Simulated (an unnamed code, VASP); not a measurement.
# One calculation of Nb, two programs

The input POSCAR:

```
Nb
1.0
   -1.6223512500      1.6223512500      1.7471475000
    1.6223512500     -1.6223512500      1.7471475000
    1.6223512500      1.6223512500     -1.7471475000
Nb
1
Direct
    0.0000000000      0.0000000000      0.0000000000
```

The input INCAR.step1:

```
  PREC = Accurate
  ENCUT = 520
  ISMEAR = 0
  SIGMA = 0.15
  LREAL = F
  LASPH = T
  NELM = 100
  NBANDS = 12
  GGA = PE
  ALGO = Normal
  EDIFF = 1E-4
  LWAVE = T
  LCHARG = F
```

Contents of INCAR.step2:

```
  PREC = Accurate
  ENCUT = 520
  EDIFF = 1E-7
  ISMEAR = 0
  SIGMA = 0.15
  LREAL = F
  LASPH = T
  NELM = 100
  ALGO = Normal
  ISIF = 2
  LWAVE = F
  LCHARG = F
  METAGGA = R2SCAN
  LMIXTAU = T
  NBANDS = 12
  ISTART = 1
```

The input KPOINTS:

```
Automatic mesh
0
Gamma
  20 20 20
```

Input for the unnamed code:

```yaml
crystal:
  lattice:
    - [-1.62235125, 1.62235125, 1.7471475]
    - [1.62235125, -1.62235125, 1.7471475]
    - [1.62235125, 1.62235125, -1.7471475]
  atoms:
    - { symbol: Nb, position: [0.0, 0.0, 0.0] }
basis:
  ecutwfc: 500
kpoints:
  mp_grid: { grid: [20, 20, 20] }
hamiltonian:
  xc: r2scan
scf:
  occupations: { method: gaussian, width: 0.15 }
output:
  forces: true
  stress: true
  eigenvalues: true
```

Change from the starting cell: strain -0.025 along x and y, +0.050 along z, atoms carried along.

Alike in both runs: task single point; functional r2SCAN; k mesh 20 × 20 × 20; occupations gaussian, width 0.15 eV; no spin polarisation.

```csv
,VASP,unnamed code
version,VASP 6.6.1,unnamed code
potentials or method,"VASP PAW PBE potentials, release 64 (Nb_sv)","scalar-relativistic, plane waves, PAW"
plane-wave cutoff (eV),520,500
valence electrons in the cell,13,13
```

|  | VASP | unnamed code | unnamed code less VASP |
| --- | --- | --- | --- |
| gap on the k mesh at the Fermi level (eV) | none | none | - |
| pressure (GPa) | -3.2 | -3.0 | +0.20 |
| traceless stress, the component that is largest in VASP (GPa) | -5.53 | -5.55 | -0.025 |

VASP's potentials were made for PBE, not for r2SCAN. A gap of «none» marks a metal or a gap that the smearing closes.
